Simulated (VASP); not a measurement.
# TePb: single point with PBE0

Crystal: TePb.

```
Pb Te
1.0
     0.00000    3.23100    3.23100
     3.23100    0.00000    3.23100
     3.23100    3.23100    0.00000
Pb Te
1 1
Cartesian
  0.0000 0.0000 0.0000
  3.2310 3.2310 3.2310
```

```yaml
Program: VASP 6.6.1
Task: single point
Functional: PBE0
Potentials_or_basis: VASP PAW PBE potentials, release 64 (Pb_d, Te)
Cutoff: 520 eV
k_mesh: 4 × 4 × 4
Occupations: fermi-dirac, width 0.05 eV
Spin: no spin polarisation
```

```yaml
Pressure: 0.9 GPa
Band_gap_on_the_k_mesh: 1.72 eV
```

Levels at points of the mesh, in eV from the valence-band top:
```tsv
k point	band 6	band 7	band 8	band 9	band 10	band 11	band 12	band 13	band 14	band 15
(0.00, 0.00, 0.00)	-13.37	-5.98	-1.63	-1.63	-1.63	5.47	5.47	5.47	7.05	7.05
(0.50, 0.00, 0.00)	-11.77	-9.50	-1.13	-1.13	0.00	1.72	2.30	2.30	9.84	10.74
(0.50, 0.50, 0.00)	-11.48	-7.94	-5.18	-3.25	-3.25	4.36	7.00	7.00	8.33	11.65
```

It took 16 min on 1 thread of AMD EPYC 7R13 Processor (Zen 3), with other jobs on the host, peak memory 0.19 GiB.

Caveat: the k points lie up to 0.42 Å⁻¹ apart; the PAW data sets were made with another functional, which shifts forces and pressure a little; spin-orbit coupling is left out, which moves the levels of the heavy elements. A k mesh can miss the band edges.
